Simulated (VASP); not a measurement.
Set up this calculation in VASP 6.6.1, as the native input.

```
Task                   : single point
Functional             : PBE
Potentials or basis    : VASP PAW PBE potentials, release 64 (Zn, Se, S)
Cutoff                 : 520 eV
k mesh                 : 4 × 4 × 4
Occupations            : gaussian, width 0.1 eV
Spin                   : no spin polarisation
Dipole correction      : no
Further INCAR settings : ALGO = Normal; EDIFF = 1e-06; NBANDS = 46
```

The structure of Zn4Se3S lies in POSCAR:

```
Zn4Se3S
1.0
    5.6603129393      0.0000000000      0.0000000000
    0.0000000000      5.6603129393      0.0000000000
   -2.8301564697     -2.8301564697      5.6570898788
Zn Se S
4 3 1
Direct
    0.3801694319      0.8633052789      0.2434747108
    0.8633052789      0.3801694319      0.2434747108
    0.1366947211      0.1366947211      0.7565252892
    0.6198305681      0.6198305681      0.7565252892
    0.2500000000      0.7500000000      0.5000000000
    0.7500000000      0.2500000000      0.5000000000
    0.0000000000      0.0000000000      1.0000000000
    0.5000000000      0.5000000000      1.0000000000
```

The input as run:

INCAR

```
SYSTEM = Zn4Se3S
PREC = Accurate ; ENCUT = 520
EDIFF = 1E-6 ; ISMEAR = 0
SIGMA = 0.1 ; LREAL = .False.
LASPH = .True. ; NELM = 80
ALGO = Normal ; ISIF = 2
LWAVE = .False. ; LCHARG = .True.
GGA = PE ; LELF = .True.
LVHAR = .True. ; NBANDS = 46
```

KPOINTS

```
regular mesh
0
Gamma
  4 4 4
  0 0 0
```

Potentials or basis: VASP PAW PBE potentials, release 64 (Zn, Se, S).

Command:

```console
$ cat potpaw_PBE.64/Zn/POTCAR potpaw_PBE.64/Se/POTCAR potpaw_PBE.64/S/POTCAR > POTCAR
$ mpirun -np 1 vasp_std > vasp.out
```

Results of the run:

```yaml
Pressure: 0.2 GPa
Band_gap_on_the_k_mesh: 1.34 eV
```

Wall time 80 s on 1 thread of Intel(R) Xeon(R) 6975P-C (Granite Rapids) (shared host), peak memory 0.34 GiB.
